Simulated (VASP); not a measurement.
Runs of VASP 6.6.1 on ScIn4. The structure is that of space group Pm-3m (No. 221), or close to it. The cells are those of the table. The cell was generated, and may not be a known phase.

```csv
task,spin,cell,cutoff (eV),gap on the mesh (eV),pressure (GPa)
single point,collinear,"a = 5.502 Å, 5 atoms",520,none,0.3
single point,off,"a = 5.685 Å, 5 atoms",520,none,-2.0
single point,off,"a = 5.502 Å, 5 atoms",520,none,(a)
relaxation of cell and atoms,off,"relaxed from a = 5.685 Å, 5 atoms",600,none,0.0
```

Alike in all rows: level PBE; potentials or basis VASP PAW PBE potentials, release 64 (Sc_sv, In_d); k mesh 4 × 4 × 4; smearing gaussian 0.1 eV.

Q: Estimate the missing entries.

A: (a) 0.2.

Caveats: spin-orbit coupling is left out, which moves the levels of the heavy elements; a moment this small can come from the mesh or the smearing (at least some runs).

A k mesh can miss the band edges, and the runs leave out spin-orbit coupling on In.

A gap of «none» marks levels without a gap at the run's occupations.

Wall-clock times with 5 atoms in the input: PBE single point (3 runs), 48 s to 2 min each; PBE cell relaxation, 7.6 min. They ran on one MPI rank of Intel Xeon 6975P-C (Granite Rapids). Launch command: `mpirun -np 1 vasp_std > vasp.out`. Each time covers all that its run computed. The hosts were shared with other jobs, which can slow a run.
